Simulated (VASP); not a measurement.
# KCl (Pm-3m) in VASP: elastic constants with PBEsol

Aim: the elastic constants of KCl with PBEsol.

Everything below comes from runs of VASP 6.6.1. Logs are shortened: lines on timing, memory, paths and dates and some standing lists are left out, and cuts for length are marked.

## 1. The cell of the first run

It takes space group Pm-3m (No. 221, cubic). Conventional cell: a = 3.735 Å, b = 3.735 Å, c = 3.735 Å, α = 90.00°, β = 90.00°, γ = 90.00°. Within 4.3 Å of K (site symmetry m-3m) lie 8 Cl at 3.23 Å and 6 K at 3.74 Å. Within 4.3 Å of Cl (site symmetry m-3m) lie 8 K at 3.23 Å and 6 Cl at 3.74 Å.

## 2. Elastic constants, PBEsol

INCAR reads:

```
ALGO = Normal ; EDIFF = 1E-8
ENCUT = 600 ; GGA = PS
IBRION = 6 ; ISIF = 3
ISMEAR = 0 ; LASPH = T
LCHARG = F ; LREAL = F
LWAVE = F ; NBANDS = 15
NELM = 100 ; NFREE = 2
NSW = 1 ; POTIM = 0.015
PREC = Accurate ; SIGMA = 0.01
```

KPOINTS reads:

```
k-points
0
Gamma
  6 6 6
```

POSCAR reads:

```
KCl
1.0
    3.7354000000      0.0000000000      0.0000000000
    0.0000000000      3.7354000000      0.0000000000
    0.0000000000      0.0000000000      3.7354000000
K Cl
1 1
Direct
    0.0000000000      0.0000000000      0.0000000000
    0.5000000000      0.5000000000      0.5000000000
```

Potentials or basis: VASP PAW PBE potentials, release 64 (K_sv, Cl).

Launch:

```
$ cat potpaw_PBE.64/K_sv/POTCAR potpaw_PBE.64/Cl/POTCAR > POTCAR
$ mpirun -np 1 vasp_std > vasp.out
```

OUTCAR:

```text
EDIFF = 1E-8
   ENCUT = 600
   GGA = PS
   IBRION = 6
   ISIF = 3
   ISMEAR = 0
   LASPH = T
   LREAL = F
   NELM = 100
   NFREE = 2
   NSW = 1
   POTIM = 0.015
   PREC = Accurate

 ion  position               nearest neighbor table
   1  0.000  0.000  0.000-   2 3.23   2 3.23   2 3.23   2 3.23   2 3.23   2 3.23   2 3.23   2 3.23

   2  0.500  0.500  0.500-   1 3.23   1 3.23   1 3.23   1 3.23   1 3.23   1 3.23   1 3.23   1 3.23

  LATTYP: Found a simple cubic cell.
 ALAT       =     3.7354000000

  Lattice vectors:

 A1 = (   3.7354000000,   0.0000000000,   0.0000000000)
 A2 = (   0.0000000000,   3.7354000000,   0.0000000000)
 A3 = (   0.0000000000,   0.0000000000,   3.7354000000)

Analysis of symmetry for initial positions (statically):
=====================================================================
 Subroutine PRICEL returns:
 Original cell was already a primitive cell.

 Routine SETGRP: Setting up the symmetry group for a
 simple cubic supercell.

 Subroutine GETGRP returns: Found 48 space group operations
 (whereof 48 operations were pure point group operations)
 out of a pool of 48 trial point group operations.

The static configuration has the point symmetry O_h .

Analysis of symmetry for dynamics (positions and initial velocities):
=====================================================================
 Subroutine PRICEL returns:
 Original cell was already a primitive cell.

 Routine SETGRP: Setting up the symmetry group for a
 simple cubic supercell.

 Subroutine GETGRP returns: Found 48 space group operations
 (whereof 48 operations were pure point group operations)
 out of a pool of 48 trial point group operations.

The dynamic configuration has the point symmetry O_h .

 Subroutine INISYM returns: Found 48 space group operations
 (whereof 48 operations are pure point group operations),
 and found     1 'primitive' translations

----------------------------------------------------------------------------------------

                                     Primitive cell

  volume of cell :      52.1208

  direct lattice vectors                    reciprocal lattice vectors
     3.735400000  0.000000000  0.000000000     0.267708947  0.000000000  0.000000000
     0.000000000  3.735400000  0.000000000     0.000000000  0.267708947  0.000000000
     0.000000000  0.000000000  3.735400000     0.000000000  0.000000000  0.267708947

  length of vectors
     3.735400000  3.735400000  3.735400000     0.267708947  0.267708947  0.267708947

  position of ions in fractional coordinates (direct lattice)
     0.000000000  0.000000000  0.000000000
     0.500000000  0.500000000  0.500000000

  ion indices of the primitive-cell ions
   primitive index   ion index
                 1           1
                 2           2

----------------------------------------------------------------------------------------

 KPOINTS: k-points

Automatic generation of k-mesh.
 Grid dimensions read from file:
 generate k-points for:    6    6    6

 Generating k-lattice:

  Cartesian coordinates                     Fractional coordinates (reciprocal lattice)
     0.044618158  0.000000000  0.000000000     0.166666667  0.000000000  0.000000000
[... 109 lines left out ...]
  Direction    XX          YY          ZZ          XY          YZ          ZX
  --------------------------------------------------------------------------------------
  -------------------------------------------------------------------------------------
  Total        0.0442174      0.0442174      0.0442174     -0.0000000     -0.0000000      0.0000000
  in kB        1.3592269      1.3592269      1.3592269     -0.0000000     -0.0000000      0.0000000
  external PRESSURE =       1.3592269 kB  Pullay stress =       0.0000000 kB
[... 89 lines left out ...]
  FREE ENERGIE OF THE ION-ELECTRON SYSTEM (eV)
  ---------------------------------------------------
  free  energy   TOTEN  =        -6.9126433853 eV

  energy  without entropy=       -6.9126433853  energy(sigma->0) =       -6.91264339

[... ionic steps 4 to 14 ...]

--------------------------------------- Ionic step       15  -------------------------------------------

 number of electron      15.9999996 magnetization

------------------------ aborting loop because EDIFF is reached ----------------------------------------
[... 67 lines left out ...]
--------------------------------------- Ionic step       17  -------------------------------------------

 number of electron      15.9999997 magnetization

 Free energy of the ion-electron system (eV)
  ---------------------------------------------------
  ext. energy  EPLUGINS =         0.00000000
  ---------------------------------------------------
  free energy    TOTEN  =        -6.91520540 eV

  energy without entropy =       -6.91520540  energy(sigma->0) =       -6.91520540

 E-fermi :  -0.3448     XC(G=0):  -8.6419

 val. band max:       -0.4824318692   @ k =   0.0000   0.5000   0.5000
 cond. band min:       4.4818783127   @ k =   0.0000   0.0000   0.0000
 fundamental gap:      4.9643101820
 Fermi energy:        -0.3447530055

 k-point     1 :       0.0000    0.0000    0.0000
  band No.  band energies     occupation
      1     -28.2396      2.00000
      2     -13.1965      2.00000
      3     -11.6731      2.00000
      4     -11.6731      2.00000
      5     -11.6730      2.00000
      6      -0.7062      2.00000
      7      -0.7062      2.00000
      8      -0.7062      2.00000
      9       4.4819      0.00000
     10       5.8684      0.00000
     11       5.8692      0.00000
     12      10.3564      0.00000
     13      10.3569      0.00000
     14      10.3569      0.00000
[... 401 lines left out ...]
      2     -13.2448      2.00000
      3     -11.7485      2.00000
      4     -11.6524      2.00000
      5     -11.5693      2.00000
      6      -1.3524      2.00000
      7      -1.0670      2.00000
      8      -0.7041      2.00000
      9       5.6547      0.00000
     10       6.4766      0.00000
     11       6.9058      0.00000
     12       9.7634      0.00000
     13       9.9949      0.00000
     14      10.8294      0.00000
     15      12.5518      0.00000

 [... further k-points ...]

------------------------ aborting loop because EDIFF is reached ----------------------------------------

  FORCE on cell =-STRESS in cart. coord.  units (eV):
  Direction    XX          YY          ZZ          XY          YZ          ZX
  --------------------------------------------------------------------------------------
  -------------------------------------------------------------------------------------
  Total        0.0446721      0.0449747      0.0449747      0.0000000      0.0000000      0.0000000
  in kB        1.3732067      1.3825065      1.3825065      0.0000000      0.0000000      0.0000000
  external PRESSURE =       1.3794066 kB  Pullay stress =       0.0000000 kB
[... 17 lines left out ...]
  FREE ENERGIE OF THE ION-ELECTRON SYSTEM (eV)
  ---------------------------------------------------
  free  energy   TOTEN  =        -6.9152053982 eV

  energy  without entropy=       -6.9152053982  energy(sigma->0) =       -6.91520540

 INTERNAL STRAIN TENSORS FROM STRAINED CELLS
 ============================================

 INTERNAL STRAIN TENSOR FOR ION    1 for displacements in x,y,z  (eV/Angst):
          X           Y           Z          XY          YZ          ZX
  --------------------------------------------------------------------------------
  x     0.00000     0.00000     0.00000     0.00000     0.00000    -0.00000
  y     0.00000     0.00000     0.00000     0.00000     0.00000     0.00000
  z     0.00000     0.00000     0.00000     0.00000    -0.00000     0.00000

 INTERNAL STRAIN TENSORS FROM DISPLACED ATOMS
 ============================================

 INTERNAL STRAIN TENSOR FOR ION    1 for displacements in x,y,z  (eV/Angst):
          X           Y           Z          XY          YZ          ZX
  --------------------------------------------------------------------------------
  x     0.00000     0.00000     0.00000     0.00000     0.00000     0.00000
  y     0.00000     0.00000     0.00000     0.00000     0.00000     0.00000
  z     0.00000     0.00000     0.00000     0.00000     0.00000     0.00000

 INTERNAL STRAIN TENSOR FOR ION    2 for displacements in x,y,z  (eV/Angst):
          X           Y           Z          XY          YZ          ZX
  --------------------------------------------------------------------------------
  x     0.00000     0.00000     0.00000     0.00000     0.00000     0.00000
  y     0.00000     0.00000     0.00000     0.00000     0.00000     0.00000
  z     0.00000     0.00000     0.00000     0.00000     0.00000     0.00000

 Eigenvectors and eigenvalues of the dynamical matrix
 ----------------------------------------------------

   1 f  =    3.466588 THz    21.781212 2PiTHz  115.632914 cm-1    14.336648 meV
             X         Y         Z           dx          dy          dz
      0.000000  0.000000  0.000000     0.367395   -0.584613    0.000000
      1.867700  1.867700  1.867700    -0.384894    0.612458    0.000000
[... 21 lines left out ...]
   6 f/i=    0.004158 THz     0.026126 2PiTHz    0.138701 cm-1     0.017197 meV
             X         Y         Z           dx          dy          dz
      0.000000  0.000000  0.000000     0.021834   -0.552374    0.466534
      1.867700  1.867700  1.867700     0.020841   -0.527261    0.445323

--------------------------------------------------------------------------------------------------------

 ELASTIC MODULI CONTR FROM IONIC RELAXATION (kBar)
 Direction    XX          YY          ZZ          XY          YZ          ZX
 --------------------------------------------------------------------------------
 XX           0.0000      0.0000      0.0000      0.0000      0.0000      0.0000
 YY           0.0000      0.0000      0.0000      0.0000      0.0000      0.0000
 ZZ           0.0000      0.0000      0.0000      0.0000      0.0000      0.0000
 XY           0.0000      0.0000      0.0000      0.0000      0.0000      0.0000
 YZ           0.0000      0.0000      0.0000      0.0000      0.0000      0.0000
 ZX           0.0000      0.0000      0.0000      0.0000      0.0000      0.0000
 --------------------------------------------------------------------------------

 TOTAL ELASTIC MODULI (kBar)
 Direction    XX          YY          ZZ          XY          YZ          ZX
 --------------------------------------------------------------------------------
 XX         534.0297     71.6761     71.6761      0.0000      0.0000     -0.0000
 YY          71.6761    534.0297     71.6761      0.0000     -0.0000      0.0000
 ZZ          71.6761     71.6761    534.0297      0.0000      0.0000      0.0000
 XY           0.0000      0.0000      0.0000     76.0508      0.0000      0.0000
 YZ           0.0000     -0.0000      0.0000      0.0000     76.0508      0.0000
 ZX          -0.0000      0.0000      0.0000      0.0000      0.0000     76.0508
 --------------------------------------------------------------------------------
```

Wall time 15 min (1 thread of Intel Xeon 8259CL, shared host); peak memory 0.27 GiB.

Results:

| Property | Result |
| --- | --- |
| Elastic constants C11, C12, C44 | 54, 7, 8 GPa |
| Voigt bulk modulus | 23 GPa |
| Highest phonon frequency at Γ, LO-TO splitting left out | 116 cm⁻¹ |

Phonon frequencies in cm⁻¹ (negative: imaginary):
```tsv
q point	frequencies
(0.000, 0.000, 0.000)	0 0 0 116 116 116
```

Elastic tensor in Voigt notation (GPa, in the Cartesian axes of the cell as first typed):
```
54  7  7  0  0  0
 7 54  7  0  0  0
 7  7 54  0  0  0
 0  0  0  8  0  0
 0  0  0  0  8  0
 0  0  0  0  0  8
```

Clamped-ion elastic tensor (GPa):
```
54  7  7  0  0  0
 7 54  7  0  0  0
 7  7 54  0  0  0
 0  0  0  8  0  0
 0  0  0  0  8  0
 0  0  0  0  0  8
```

On the elastic constants: the cell is under a pressure of 0.14 GPa, the mean of the first three numbers on the first "in kB" line of OUTCAR. With IBRION = 6, VASP's tables follow a convention in which the nine constants of the upper-left block (C11, C12, …, C33) lack the cell's pressure, while stability, moduli and sound speeds follow from the slopes of stress against strain, which include it. So 0.14 GPa was added to those nine, and the others, such as C44, are unchanged. That makes C11 54 GPa in place of 53. The table in the OUTCAR excerpt is as VASP printed it.

Caveat: the PAW data sets were made with another functional, which shifts forces and pressure a little.
